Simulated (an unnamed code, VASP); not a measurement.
# Tl in VASP and in the unnamed code

Contents of INCAR:

```
  PREC = Accurate
  ENCUT = 520
  EDIFF = 1E-6
  ISMEAR = -1
  SIGMA = 0.1
  LREAL = F
  LASPH = T
  NELM = 80
  ALGO = Normal
  ISIF = 2
  LWAVE = F
  LCHARG = T
  GGA = RE
  LELF = T
  LVHAR = T
  NBANDS = 26
```

KPOINTS

```
regular mesh
0
Gamma
  7 7 10
```

File POSCAR:

```
Tl
1.0
    5.8778073020      0.0000000000      0.0000000000
   -2.9389036510      5.0903304420      0.0000000000
    0.0000000000      0.0000000000      3.6143222566
Tl
3
Direct
    1.0000000000      1.0000000000      1.0000000000
    0.3333333333      0.6666666667      0.5000000000
    0.6666666667      0.3333333333      0.5000000000
```

Input for the unnamed code:

```yaml
crystal:
  lattice:
    - [5.877807302, 0.0, 0.0]
    - [-2.938903651, 5.090330442, 0.0]
    - [0.0, 0.0, 3.6143222566]
  atoms:
    - { symbol: Tl, position: [1.0, 1.0, 1.0] }
    - { symbol: Tl, position: [0.3333333333, 0.6666666667, 0.5] }
    - { symbol: Tl, position: [0.6666666667, 0.3333333333, 0.5] }
hamiltonian:
  xc: revpbe
  pseudopotentials:
    kind: paw
    paw:
      Tl: "pseudopotentials/Tl.paw"
basis:
  ecutwfc: 420
  fft_grid_basis: typed
kpoints:
  mp_grid: { grid: [7, 7, 10], shift: [0, 0, 0] }
magnetization:
  spin_polarized: false
scf:
  occupations: { method: fermi_dirac, width: 0.1 }
  lower_state_search: "off"
output:
  stress: true
```

Alike in both runs: task single point; functional revPBE; k mesh 7 × 7 × 10; occupations fermi-dirac, width 0.1 eV; no spin polarisation.

|  | VASP | unnamed code |
| --- | --- | --- |
| version | VASP 6.6.1 | unnamed code |
| potentials or method | VASP PAW PBE potentials, release 64 (Tl_d) | plane waves (420 eV) with PAW, scalar-relativistic |
| plane-wave cutoff (eV) | 520 | 420 |
| valence electrons in the cell | 39 | 39 |

```tsv
	VASP	unnamed code	unnamed code less VASP
pressure (GPa)	-1.3	-1.3	+0.05
```

VASP's potentials were made for PBE, not for revPBE. With one functional, cell and mesh, what is left measures potentials, basis and numerics.

Neither program's run includes spin-orbit coupling.

Run times:

- unnamed code: 3.5 s of wall time on 2 threads of an Arm Neoverse V1.

Each run was timed once on a host shared with other jobs, which can slow it. A time includes anything else that the run computed. The unnamed code was a development build.
